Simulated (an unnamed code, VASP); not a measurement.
# Two plane-wave programs on Si

```
CELL_PARAMETERS angstrom
3.83191 0.00000 0.00000
-1.91595 3.31853 0.00000
0.00000 0.00000 6.59549
ATOMIC_POSITIONS crystal
Si 0.33333 0.66667 0.06309
Si 0.66667 0.33333 0.56309
Si 0.33333 0.66667 0.43691
Si 0.66667 0.33333 0.93691
```

Change from the starting cell: strain +0.000 along x and y, +0.040 along z, atoms carried along.

Alike in both runs: task single point; functional r2SCAN; k mesh 12 × 12 × 4; occupations gaussian, width 0.05 eV; no spin polarisation.

|  | VASP | unnamed code |
| --- | --- | --- |
| version | VASP 6.6.1 | unnamed code |
| potentials or method | VASP PAW PBE potentials, release 64 (Si) | scalar-relativistic, plane waves, PAW |
| plane-wave cutoff (eV) | 520 | 500 |
| valence electrons in the cell | 16 | 16 |

|  | VASP | unnamed code | unnamed code less VASP |
| --- | --- | --- | --- |
| gap on the k mesh at the Fermi level (eV) | 0.87 | 0.85 | -0.015 |
| least direct gap on the mesh (eV) | 1.70 | 1.69 | -0.014 |
| pressure (GPa) | -3.5 | -3.3 | +0.21 |
| traceless stress, the component that is largest in VASP (GPa) | -5.30 | -5.27 | +0.031 |
| rms of the force components (eV/Å) | 0.152 | 0.155 | +0.0038 |

VASP's potentials were made for PBE, not for r2SCAN. Atom by atom the forces differ by 0.004 eV/Å (rms over components). The functional is the same, so the differences come from potentials, cutoffs and numerics.

Cost of the runs:

|  | VASP | unnamed code |
| --- | --- | --- |
| wall time | not given | 2.3 s |
| run on | 1 core | 2 threads |
| processor | Intel Xeon 6975P-C (Granite Rapids) | Intel Xeon 6975P-C (Granite Rapids) |
| launch command | `mpirun -np 1 vasp_std > vasp.out` | `dft run input.yaml --threads 2 --pin off --max-ram 5120MiB --backend cpu --events-out ev --progress --plain --runs-dir out` |

Each time is that of a single run on a shared host, so it is rough. A run may also have computed things that aren't shown. The unnamed code was a development build. These times show the scale of the cost.
